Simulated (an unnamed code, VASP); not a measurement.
Ca2C in VASP and in the unnamed code

```xyz
3
Lattice="0.0391 3.1286 3.1286 3.1286 0.0391 3.1286 3.1677 3.1677 0.0000" Properties=species:S:1:pos:R:3 pbc="T T T"
C     0.0000    0.0000    0.0000
Ca    1.5838    1.5838    1.5643
Ca    4.7515    4.7515    4.6929
```

Change from the starting cell: shear_xy strain +2.5%.

Alike in both runs: task single point; functional r2SCAN; k mesh 8 × 8 × 8; no spin polarisation.

|  | VASP | unnamed code |
| --- | --- | --- |
| version | VASP 6.6.1 | unnamed code |
| potentials or method | VASP PAW PBE potentials, release 64 (C, Ca_sv) | plane waves, PAW |
| plane-wave cutoff (eV) | 520 | 500 |
| occupations | gaussian, width 0.01 eV | fixed |
| valence electrons in the cell | 24 | 24 |

```tsv
	VASP	unnamed code	unnamed code less VASP
gap on the k mesh at the Fermi level (eV)	0.36	0.38	+0.012
pressure (GPa)	0.4	0.0	-0.41
traceless stress, the component that is largest in VASP (GPa)	-0.47	-0.45	+0.019
rms of the force components (eV/Å)	0.004	0.002	-0.0017
```

VASP's potentials were made for PBE, not for r2SCAN. Atom by atom the forces differ by 0.002 eV/Å (rms over components).

Run times:

|  | VASP | unnamed code |
| --- | --- | --- |
| wall time | not given | 9.3 s |
| run on | 1 core | 2 threads |
| processor | AMD EPYC 7R43 (Zen 3) | Arm Neoverse V1 |
| launch command | `mpirun -np 1 vasp_std > vasp.out` | `dft run input.yaml --threads 2 --pin off --max-ram 2211MiB --backend cpu --events-out ev --progress --plain --runs-dir out` |

Each time is that of a single run on a shared host, so it is rough. A time includes anything else that the run computed. The unnamed code was a development build. These times show the scale of the cost.
